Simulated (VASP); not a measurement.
# Ga2SbAs (P1) in VASP: single point with PBE

Aim: the single point of Ga2SbAs with PBE.

Program: VASP 6.6.1. These are calculated values, not measurements. Logs are shortened: lines on timing, memory, paths and dates and some standing lists are left out, and cuts for length are marked.

## (1) The cell of the first run

The typed cell holds 4 atoms: a = 7.248 Å, b = 7.224 Å, c = 7.236 Å, α = 33.10°, β = 34.07°, γ = 33.59°.

## (2) Single point, PBE (shear xy strain +3.4%)

INCAR

```
  ALGO = Normal
  EDIFF = 1E-6
  ENCUT = 520
  GGA = PE
  ISIF = 2
  ISMEAR = -1
  LASPH = T
  LCHARG = F
  LREAL = F
  LWAVE = F
  NBANDS = 26
  NELM = 100
  PREC = Accurate
  SIGMA = 0.02
```

KPOINTS

```
k-points
0
Gamma
  8 8 8
```

POSCAR

```
Ga2SbAs
1.0
    2.1109992558      1.2426851083      6.8214543560
   -2.0696047663      1.1709877493      6.8214543560
   -0.0413944895     -2.4136728575      6.8214543560
As Sb Ga
1 1 2
Direct
    0.0021994250     -0.0016786866     -0.0001082136
    0.5030631973      0.4966209192      0.5005838282
    0.6284476719      0.6316471448      0.6292153999
    0.1162897056      0.1234106224      0.1203089853
```

Potentials or basis: VASP PAW PBE potentials, release 64 (As, Sb, Ga_d).

On the command line:

```console
$ cat potpaw_PBE.64/As/POTCAR potpaw_PBE.64/Sb/POTCAR potpaw_PBE.64/Ga_d/POTCAR > POTCAR
$ mpirun -np 1 vasp_std > vasp.out
```

OUTCAR:

```text
EDIFF = 1E-6
   ENCUT = 520
   GGA = PE
   ISIF = 2
   ISMEAR = -1
   LASPH = T
   LREAL = F
   NELM = 100
   PREC = Accurate

 ion  position               nearest neighbor table
   1  0.002  0.998  1.000-   4 2.45   3 2.51   3 2.53   3 2.55
   2  0.503  0.497  0.501-   4 2.59   4 2.60   4 2.61   3 2.65
   3  0.628  0.632  0.629-   1 2.51   1 2.53   1 2.55   2 2.65
   4  0.116  0.123  0.120-   1 2.45   2 2.59   2 2.60   2 2.61

  LATTYP: Found a triclinic cell.
 ALAT       =     4.1812187818
 B/A-ratio  =     1.0147393444
 C/A-ratio  =     1.7277348385
 COS(alpha) =     0.0056460431
 COS(beta)  =     0.2836669976
 COS(gamma) =     0.5220019703

  Lattice vectors:

 A1 = (  -4.1806040221,  -0.0716973590,   0.0000000000)
 A2 = (  -2.1523937453,  -3.6563579658,   0.0000000000)
 A3 = (  -2.0696047663,   1.1709877493,   6.8214543560)

Analysis of symmetry for initial positions (statically):
=====================================================================
 Subroutine PRICEL returns:
 Original cell was already a primitive cell.

 Routine SETGRP: Setting up the symmetry group for a
 triclinic supercell.

 Subroutine GETGRP returns: Found  1 space group operations
 (whereof  1 operations were pure point group operations)
 out of a pool of  2 trial point group operations.

The static configuration has the point symmetry C_1 .

Analysis of symmetry for dynamics (positions and initial velocities):
=====================================================================
 Subroutine PRICEL returns:
 Original cell was already a primitive cell.

 Routine SETGRP: Setting up the symmetry group for a
 triclinic supercell.

 Subroutine GETGRP returns: Found  1 space group operations
 (whereof  1 operations were pure point group operations)
 out of a pool of  2 trial point group operations.

The dynamic configuration has the point symmetry C_1 .

 Subroutine INISYM returns: Found  1 space group operations
 (whereof  1 operations are pure point group operations),
 and found     1 'primitive' translations

----------------------------------------------------------------------------------------

                                     Primitive cell

  volume of cell :     103.2186

  direct lattice vectors                    reciprocal lattice vectors
[... 82 lines left out ...]
   PREC   = accura    normal or accurate (medium, high low for compatibility)
   ISTART =      0    job   : 0-new  1-cont  2-samecut
   ICHARG =      2    charge: 1-file 2-atom 10-const
   ISPIN  =      1    spin polarized calculation?
   LNONCOLLINEAR =      F non collinear calculations
   LSORBIT =      F    spin-orbit coupling
   LASPH  =      T    aspherical Exc in radial PAW
   ENCUT  =  520.0 eV  38.22 Ry    6.18 a.u.  13.48 13.43 13.45*2*pi/ulx,y,z
   NELM   =    100;   NELMIN=  2; NELMDL= -5     # of ELM steps
   EDIFF  = 0.1E-05   stopping-criterion for ELM
   LREAL  =      F    real-space projection
   EDIFFG = 0.1E-04   stopping-criterion for IOM
   NSW    =      0    number of steps for IOM
   IBRION =     -1    ionic relax: 0-MD 1-quasi-New 2-CG
   NFREE  =      0    steps in history (QN), initial steepest desc. (CG)
   ISIF   =      2    stress and relaxation
   ISYM   =      2    0-nonsym 1-usesym 2-fastsym
   POTIM  = 0.5000    time-step for ionic-motion
   TEBEG  =    0.0;   TEEND  =   0.0 temperature during run
   PSTRESS=    0.0 pullay stress
   NELECT =      36.0000    total number of electrons
   NUPDOWN=      -1.0000    fix difference up-down
   EMIN   =  10.00;   EMAX   =-10.00  energy-range for DOS
   EFERMI =   0.00;   METHOD = LEGACY
   ISMEAR =    -1;   SIGMA  =   0.02  broadening in eV -4-tet -1-fermi 0-gaus
   EFERMI_NEDOS =   21; number of points for ismear=-14 and -15
   IALGO  =     38    algorithm
   IMIX   =      4    mixing-type and parameters
     AMIX     =   0.40;   BMIX     =  1.00
     AMIX_MAG =   1.60;   BMIX_MAG =  1.00
  volume/ion in A,a.u.               =      25.80       174.14
  Fermi-wavevector in a.u.,A,eV,Ry     =   1.152364  2.177652 18.067759  1.327943
  Thomas-Fermi vector in A             =   2.289016
   LORBIT       =      0    0 simple, 1 ext, 2 COOP (PROOUT), +10 PAW based schemes
   GGA     = PE    functional components
   LHFCALC =     F    Hartree Fock is set to
   AEXX    =    0.0000 exact exchange contribution
   IVDW    =     0    specifies the selected vdW correction
   LEPSILON=     F    determine dielectric tensor
   LRPA    =     F    only Hartree local field effects (RPA)
 non-spin polarized calculation
  energy-cutoff  :      520.00
  volume of cell :      103.22
 maximum number of plane-waves:      2802
 NGX is ok and might be reduce to    54
   NGX = 27   NGY = 27   NGZ = 27

 number of electron      36.0000010 magnetization

 Free energy of the ion-electron system (eV)
  ---------------------------------------------------
  ext. energy  EPLUGINS =         0.00000000
  ---------------------------------------------------
  free energy    TOTEN  =       -15.46318395 eV

  energy without entropy =      -15.46309103  energy(sigma->0) =      -15.46313749

 E-fermi :   4.6049     XC(G=0):  -9.2839

 val. band max:        4.5463889586   @ k =   0.1250   0.1250   0.1250
 cond. band min:       4.6688615511   @ k =   0.1250   0.1250   0.1250
 fundamental gap:      0.1224725925
 Fermi energy:         4.6048954270

 k-point     1 :       0.0000    0.0000    0.0000
  band No.  band energies     occupation
      1     -10.6985      2.00000
      2     -10.6621      2.00000
      3     -10.6608      2.00000
      4     -10.6166      2.00000
      5     -10.6137      2.00000
      6     -10.4598      2.00000
[... 685 lines left out ...]
     25      10.2292      0.00000
     26      12.2010      0.00000

 [... further k-points ...]
[... 5 lines left out ...]
  --------------------------------------------------------------------------------------
  -------------------------------------------------------------------------------------
  Total        1.4973878      1.5444029      1.6016748     -0.8073849     -0.0036617      0.2293972
  in kB       23.2427201     23.9724968     24.8614810    -12.5323726     -0.0568369      3.5607447
  external PRESSURE =      24.0255659 kB  Pullay stress =       0.0000000 kB

 VOLUME and BASIS-vectors are now :
 -----------------------------------------------------------------------------
  energy-cutoff  :      520.00
  volume of cell :      103.22
      direct lattice vectors                 reciprocal lattice vectors
     2.110999256  1.242685108  6.821454356     0.236901111  0.134039264  0.048865435
    -2.069604766  1.170987749  6.821454356    -0.241639408  0.142246234  0.048865435
    -0.041394489 -2.413672857  6.821454356     0.004738296 -0.276285497  0.048865435

 POSITION                                       TOTAL-FORCE (eV/Angst)
 -----------------------------------------------------------------------------------
     -2.10288     -1.24166     13.64572         0.027213      0.000526     -0.057688
      0.01344     -0.00156     10.23401         0.022542     -0.001772      0.054103
     -0.00665      0.00189     12.88784        -0.026624     -0.000452      0.012398
     -0.01490     -0.00136      2.45579        -0.023132      0.001698     -0.008813
 -----------------------------------------------------------------------------------
    total drift:                                0.000610     -0.000002      0.000149

  FREE ENERGIE OF THE ION-ELECTRON SYSTEM (eV)
  ---------------------------------------------------
  free  energy   TOTEN  =       -15.4631839525 eV

  energy  without entropy=      -15.4630910305  energy(sigma->0) =      -15.46313749
```

OSZICAR:

```text
N       E                     dE             d eps       ncg     rms          rms(c)
DAV:   1     0.230413902477E+03    0.23041E+03   -0.16830E+04 13592   0.185E+03
DAV:   2     0.109301214756E+02   -0.21948E+03   -0.21188E+03 14876   0.417E+02
DAV:   3    -0.148421863946E+02   -0.25772E+02   -0.25371E+02 16856   0.117E+02
DAV:   4    -0.156573398821E+02   -0.81515E+00   -0.81254E+00 15488   0.217E+01
DAV:   5    -0.156771769280E+02   -0.19837E-01   -0.19823E-01 17486   0.322E+00    0.435E+00
DAV:   6    -0.154898768279E+02    0.18730E+00   -0.29355E-01 18888   0.780E+00    0.260E+00
DAV:   7    -0.154610575237E+02    0.28819E-01   -0.17542E-01 16136   0.281E+00    0.676E-01
DAV:   8    -0.154621049576E+02   -0.10474E-02   -0.29437E-02 16234   0.195E+00    0.136E-01
DAV:   9    -0.154629204975E+02   -0.81554E-03   -0.39604E-03 17516   0.725E-01    0.639E-02
DAV:  10    -0.154630472507E+02   -0.12675E-03   -0.34121E-04 15394   0.150E-01    0.373E-02
DAV:  11    -0.154631782346E+02   -0.13098E-03   -0.18481E-04 16668   0.748E-02    0.701E-03
DAV:  12    -0.154631813433E+02   -0.31087E-05   -0.12387E-05 16610   0.317E-02    0.633E-03
DAV:  13    -0.154631834681E+02   -0.21248E-05   -0.42177E-06 12738   0.945E-03    0.181E-03
DAV:  14    -0.154631839525E+02   -0.48440E-06   -0.49186E-07 10790   0.439E-03
   1 F= -.15463184E+02 E0= -.15463137E+02  d E =-.929219E-04
```

Run time: 17 min. Hardware: 1 thread of Intel Xeon Platinum 8488C (Sapphire Rapids), shared host; peak memory 0.91 GiB.

What came out:

```yaml
Free_energy: -15.4632 eV
Pressure: 2.4 GPa
Largest_force: 0.064 eV/Å
Band_gap_on_the_k_mesh: 0.12 eV
```

Forces on the atoms (eV/Å):
```
As   0.027  0.001 -0.058
Sb   0.023 -0.002  0.054
Ga  -0.027  0.000  0.012
Ga  -0.023  0.002 -0.009
```

Caveat: the cell differs from its parent crystal (shear xy strain +3.4%); spin-orbit coupling is left out, which moves the levels of the heavy elements. A k mesh can miss the band edges.
